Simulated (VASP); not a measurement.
**Te: electric field gradients with LDA**

The system is Te.

```xyz
3
Lattice="4.2199 -2.3633 0.0000 4.2199 2.3633 0.0000 -0.1300 0.0000 3.9441" Properties=species:S:1:pos:R:3 pbc="T T T"
Te    5.6176    0.0000    2.6623
Te    2.6923    0.0000    1.2818
Te    0.0000    0.0000    0.0000
```

* Program: VASP 6.6.1
* Task: electric field gradients
* Functional: LDA
* Potentials or basis: VASP PAW LDA potentials, release 64 (Te)
* Cutoff: 520 eV
* k mesh: 8 × 8 × 8
* Occupations: fermi-dirac, width 0.05 eV
* Spin: no spin polarisation
* Dipole correction: no
* Further INCAR settings: ALGO = Normal; EDIFF = 1e-08; NBANDS = 16

```yaml
Pressure: 5.7 GPa
Largest_force: 0.489 eV/Å
Band_gap_on_the_k_mesh: zero (bands 9 and 10 overlap by 3.50 eV)
Largest_electric_field_gradient_by_atom: Te -274.9, -310.1 (each value once) V/Å²
```

Forces in eV/Å, atoms in the order of the input:
```
Te  -0.444  0.000 -0.204
Te   0.444  0.000  0.204
Te   0.000  0.000  0.000
```

Stress tensor (GPa, compression positive):
```
5.25 0.00 0.99
0.00 5.44 0.00
0.99 0.00 6.50
```

Levels at points of the mesh, in eV from the Fermi level:
```csv
k point,band 7,band 8,band 9,band 10,band 11,band 12
"(0.00, 0.00, 0.00)",-3.95,-2.20,-1.89,1.57,2.95,3.29
"(0.50, 0.00, 0.00)",-2.63,0.13,0.20,0.46,0.89,2.86
"(0.50, 0.50, 0.00)",-2.33,0.44,0.52,0.62,0.76,2.46
"(0.00, 0.00, 0.50)",-2.70,-1.90,-1.86,-1.82,-1.64,-1.06
"(0.50, 0.00, 0.50)",-3.94,-3.76,1.67,1.88,1.92,3.19
"(0.50, 0.50, 0.50)",-3.96,-3.79,1.53,1.72,2.25,2.66
```

Electric field gradients, principal values (V/Å²):
| atom | least | middle | greatest (by size) |
| --- | --- | --- | --- |
| 1 Te | 112.242 | 162.701 | -274.944 |
| 2 Te | 112.242 | 162.701 | -274.944 |
| 3 Te | 57.845 | 252.244 | -310.089 |

It took 2 min on 1 thread of Intel(R) Xeon(R) Platinum 8275CL CPU @ 3.00GHz (Skylake/Cascade Lake), with other jobs on the host, peak memory 0.26 GiB.

Caveat: the cell stands under pressure; without QUAD_EFG the Cq values of the log hold for a quadrupole moment of 1 mb, not for the nuclei; spin-orbit coupling is left out, which moves the levels of the heavy elements.
